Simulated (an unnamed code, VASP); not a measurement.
**CdI2 in VASP and in the unnamed code**

INCAR

```
SYSTEM = CdI2
PREC = Accurate
ENCUT = 500
EDIFF = 1E-6
ISMEAR = 0
SIGMA = 0.01
LREAL = .FALSE.
LASPH = .TRUE.
NELM = 120
ALGO = Normal
ISIF = 2
LWAVE = .FALSE.
LCHARG = .FALSE.
GGA = PS
NBANDS = 20
GGA_COMPAT = .FALSE.
```

Contents of KPOINTS:

```
regular mesh
0
G
  6 6 4
  0 0 0
```

Contents of POSCAR:

```
CdI2
1.0
    4.2206085205      0.0000000000      0.0000000000
   -2.1103042603      3.6551541982      0.0000000000
    0.0000000000      0.0000000000      6.9760122629
Cd I
1 2
Direct
    0.0000000000      0.0000000000      0.0000000000
    0.3333333333      0.6666666667      0.2442538740
    0.6666666667      0.3333333333      0.7557461260
```

Input for the unnamed code:

```yaml
crystal:
  lattice:
    - [4.22060852053, 0.0, 0.0]
    - [-2.11030426027, 3.65515419821, 0.0]
    - [0.0, 0.0, 6.97601226291]
  atoms:
    - { symbol: Cd, position: [0.0, 0.0, 0.0] }
    - { symbol: I, position: [0.333333333333, 0.666666666667, 0.244253873978] }
    - { symbol: I, position: [0.666666666667, 0.333333333333, 0.755746126022] }
kpoints:
  mp_grid: { grid: [6, 6, 4] }
scf:
  occupations: { method: fixed }
hamiltonian:
  xc: pbesol
  pseudopotentials: { kind: all_electron, lapw: { basis_error: 0.001 } }
output:
  forces: true
  stress: true
  eigenvalues: true
  eigenstates:
    nscf_kmesh: { grid: [10, 10, 6] }
    de_dk: true
    e_range: [-9, 12.32087870099]
checkpoint:
  write: ck
  write_wavefunctions: false
```

Alike in both runs: task single point; functional PBEsol; k mesh 6 × 6 × 4; no spin polarisation.

|  | VASP | unnamed code |
| --- | --- | --- |
| version | VASP 6.6.1 | unnamed code |
| potentials or method | VASP PAW PBE potentials, release 64 (Cd, I), cutoff 500 eV | all-electron LAPW, scalar-relativistic |
| occupations | gaussian, width 0.01 eV | fixed |

The unnamed code gave:

* gap on the k mesh at the Fermi level (eV): 2.33
* pressure (GPa): 0.0
* rms of the force components (eV/Å): 0.000

Problem. Estimate VASP's values.

Solution. gap on the k mesh at the Fermi level (eV): 2.32; pressure (GPa): 0.1; rms of the force components (eV/Å): 0.012.

VASP's potentials were made for PBE, not for PBEsol. Atom by atom the forces differ by 0.012 eV/Å (rms over components). The unnamed code ran all-electron here, and VASP with PAW potentials.

Neither program's run includes spin-orbit coupling.

Run times:

- unnamed code: 30 s of wall time on 1 thread of an Intel Xeon 6975P-C (Granite Rapids), started by `dft run input.yaml --threads 1 --pin off --max-ram 3072MiB --backend cpu --events-out ev --progress --plain --runs-dir out`.

Each time is that of a single run on a shared host, so it is rough. A run may also have computed things that aren't shown. The unnamed code was a development build.
